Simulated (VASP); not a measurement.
## MoSe: single point with r2SCAN+U

The system is MoSe.

```
CELL_PARAMETERS angstrom
3.73153 0.00000 0.00000
0.00000 3.73153 0.00000
0.00000 0.00000 3.73153
ATOMIC_POSITIONS crystal
Mo 0.00000 0.00000 0.00000
Se 0.50000 0.50000 0.50000
```

```json
{
 "Program": "VASP 6.6.1",
 "Task": "single point",
 "Functional": "r2SCAN",
 "Potentials or basis": "VASP PAW PBE potentials, release 64 (Mo_sv, Se)",
 "Cutoff": "550 eV",
 "k mesh": "12 × 12 × 12",
 "Occupations": "gaussian, width 0.1 eV",
 "Spin": "no spin polarisation",
 "Hubbard terms": "Mo d U = 4.38 eV",
 "Dipole correction": "no",
 "Further INCAR settings": "ALGO = Normal; EDIFF = 1e-06; NBANDS = 17"
}
```

```
Pressure               : -15.7 GPa
Band gap on the k mesh : 0.82 eV (least direct gap 1.68 eV)
```

Levels at points of the mesh, in eV from the valence-band top:
```csv
k point,band 8,band 9,band 10,band 11,band 12,band 13
"(0.00, 0.00, 0.00)",-0.88,-0.88,-0.88,0.82,2.49,2.49
"(0.50, 0.00, 0.00)",-1.19,-1.19,-0.46,2.64,3.60,3.60
"(0.50, 0.50, 0.00)",-2.29,-0.51,0.00,1.68,1.72,1.72
"(0.50, 0.50, 0.50)",-3.47,-0.48,-0.48,3.53,3.53,3.53
```

Eigenvalues of the final occupation matrices:
| site | spin | trace | eigenvalues |
| --- | --- | --- | --- |
| site 1 d | 1 | 1.88 | 0.07 0.07 0.07 0.84 0.84 |
| site 1 d | 2 | 1.88 | 0.07 0.07 0.07 0.84 0.84 |

Run time: 14 min on 1 thread of Oxide Virtual Turin-like Processor (shared host), peak memory 0.2 GiB.

Caveat: the cell stands under tension; the PAW data sets were made with another functional, which shifts forces and pressure a little. A k mesh can miss the band edges.
